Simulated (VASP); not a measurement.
Set up this calculation in VASP 6.6.1, as the native input.

```
Task                      : relaxation of the atoms
Functional                : PBE
Potentials or basis       : VASP PAW PBE potentials, release 64 (Pt, Ga_d)
Cutoff                    : 520 eV
k mesh                    : 2 × 3 × 1
Occupations               : fermi-dirac, width 0.1 eV
Spin                      : no spin polarisation
Dipole correction         : no
Atoms held fixed (from 0) : [0, 1, 2, 3]
Further INCAR settings    : LREAL = Auto; ALGO = Normal; EDIFF = 1e-06; IBRION = 2; EDIFFG = -0.08; NSW = 45
```

The structure of GaPt16 lies in POSCAR:

```
GaPt16
1.0
    7.8400000000      0.0000000000      0.0000000000
    0.0000000000      5.5437170000      0.0000000000
    0.0000000000      0.0000000000     16.1577880000
Pt Ga
16 1
Selective dynamics
Direct
    0.2500000000      0.2500000000      0.0618897000  F F F
    0.7500000000      0.2500000000      0.0618897000  F F F
    0.2500000000      0.7500000000      0.0618897000  F F F
    0.7500000000      0.7500000000      0.0618897000  F F F
    0.0000000000      0.0000000000      0.1476644000  T T T
    0.5000000000      0.0000000000      0.1476644000  T T T
    0.0000000000      0.5000000000      0.1476644000  T T T
    0.5000000000      0.5000000000      0.1476644000  T T T
    0.2500000000      0.2500000000      0.2334390000  T T T
    0.7500000000      0.2500000000      0.2334390000  T T T
    0.2500000000      0.7500000000      0.2334390000  T T T
    0.7500000000      0.7500000000      0.2334390000  T T T
    0.0000000000      0.0000000000      0.3192137000  T T T
    0.5000000000      0.0000000000      0.3192137000  T T T
    0.0000000000      0.5000000000      0.3192137000  T T T
    0.5000000000      0.5000000000      0.3192137000  T T T
    0.3308454000      0.8479028000      0.4504198000  T T T
```

These files were run (other wordings do the same):

INCAR

```
SYSTEM = GaPt16
ALGO = Normal
EDIFF = 1E-6
EDIFFG = -0.08
ENCUT = 520
GGA = PE
IBRION = 2
ISIF = 2
ISMEAR = -1
LASPH = .TRUE.
LCHARG = .FALSE.
LREAL = Auto
LUSENCCL = .FALSE.
LWAVE = .FALSE.
NELM = 80
NSW = 45
PREC = Accurate
SIGMA = 0.1
```

KPOINTS

```
k-points
0
G
  2 3 1
  0 0 0
```

Potentials or basis: VASP PAW PBE potentials, release 64 (Pt, Ga_d).

Launch:

```sh
$ cat potpaw_PBE.64/Pt/POTCAR potpaw_PBE.64/Ga_d/POTCAR > POTCAR
$ mpirun -np 1 vasp_std > vasp.out
```

Results of the run:

| Quantity | Value |
| --- | --- |
| Energy gained by relaxing | 90.6 meV/atom |
| Ionic steps | 25 |
| Band gap on the k mesh | zero (an odd number of electrons rules out a gap without spin polarisation) |

Caveat: the k points lie up to 0.40 Å⁻¹ apart, too coarse for converged energies and pressures of a metal; there is no dipole correction, which matters where the two faces differ; spin-orbit coupling is left out, which moves the levels of the heavy elements.

It took 46 min on 1 × NVIDIA H100 80GB with 1 thread of AMD EPYC 7R13 Processor (Zen 3) (shared host), peak memory 1.6 GiB.
